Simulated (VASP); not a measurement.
Crystal: CaO.

```
Ca O
1.0
     0.00000    2.40650    2.40650
     2.40650    0.00000    2.40650
     2.40650    2.40650    0.00000
Ca O
1 1
Cartesian
  0.0000 0.0000 0.0000
  2.4065 2.4065 2.4065
```

| Property | Result |
| --- | --- |
| Program | VASP 6.6.1 |
| Task | relaxation of volume and atoms at fixed shape |
| Functional | LDA |
| Potentials or basis | VASP PAW LDA potentials, release 64 (Ca_sv, O) |
| Cutoff | 600 eV |
| k mesh | 8 × 8 × 8 |
| Occupations | gaussian, width 0.01 eV |
| Spin | no spin polarisation |

At the start: pressure -6.8 GPa; volume 13.94 Å³/atom.

**Question.** Where does the relaxation end?

**Answer.** Over 3 steps the energy falls by 18.1 meV/atom and the volume is 13.12 Å³/atom (-5.8 %); space group Fm-3m (No. 225, to 0.1 Å) before and after.

Step by step:
```csv
step,energy change (eV),largest force (eV/Å),pressure (GPa),volume (Å³)
1,0.0000,0.0000,-6.76,27.87
2,-0.0288,0.0000,3.58,25.57
3,-0.0363,0.0000,0.00,26.25
```

Final structure:
```cif
data_structure
_symmetry_space_group_name_H-M 'P 1'
_symmetry_Int_Tables_number 1
_cell_length_a 3.3358
_cell_length_b 3.3358
_cell_length_c 3.3358
_cell_angle_alpha 60.000
_cell_angle_beta 60.000
_cell_angle_gamma 60.000
_cell_volume 26.25
loop_
_atom_site_label
_atom_site_type_symbol
_atom_site_fract_x
_atom_site_fract_y
_atom_site_fract_z
_atom_site_occupancy
Ca1 Ca 0.00000 0.00000 0.00000 1
O1 O 0.50000 0.50000 0.50000 1
```

Time and hardware: the LDA cell relaxation behind this (2 atoms in its input) took 22 s of wall time on one MPI rank of Intel Xeon 8481C. Command: `mpirun -np 1 vasp_std > vasp.out`. The host was shared, so the time is rough.
